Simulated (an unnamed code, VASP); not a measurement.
# Two plane-wave programs on Ge2SbO3

```
Ge Sb O
1.0
     4.17973    0.00000    0.00000
     0.00000    4.17973    0.00000
     0.00000    0.00000    5.49446
Ge Sb O
2 1 3
Direct
  0.00000 0.00000 0.50000
  0.50000 0.50000 0.50000
  0.00000 0.00000 0.00000
  0.50000 0.50000 0.00000
  0.00000 0.50000 0.50000
  0.50000 0.00000 0.50000
```

Alike in both runs: functional PBE; k mesh 4 × 4 × 4; occupations gaussian, width 0.1 eV; no spin polarisation.

The unnamed code relaxed the structure, and its values are those at the end. VASP's run is a single point on that final structure, the one shown.

|  | VASP | unnamed code |
| --- | --- | --- |
| version | VASP 6.6.1 | unnamed code |
| potentials or method | VASP PAW PBE potentials, release 64 (Ge_d, Sb, O) | scalar-relativistic, plane waves, PAW |
| plane-wave cutoff (eV) | 520 | 420 |
| valence electrons in the cell | 51 | 61 |

|  | VASP | unnamed code | unnamed code less VASP |
| --- | --- | --- | --- |
| gap on the k mesh at the Fermi level (eV) | none | none | - |
| pressure (GPa) | 0.1 | 0.0 | -0.06 |

A gap of «none» marks a metal or a gap that the smearing closes. VASP's potentials hold 51 valence electrons a cell and the unnamed code's 61, so a difference there can come from the potentials and not from the codes.

The k mesh is coarse, so the values compare programs but aren't converged. Spin-orbit coupling is off throughout.

How long it took:

- unnamed code: 62 s of wall time on 1 thread of an Intel Xeon 6975P-C (Granite Rapids), started by `dft run input.yaml --threads 1 --pin off --max-ram 2560MiB --backend cpu --events-out ev --progress --plain --runs-dir out`.

Each time is that of a single run on a shared host, so it is rough. The unnamed code's time covers its whole relaxation, of 15 steps. The unnamed code was a development build. These times show the scale of the cost.
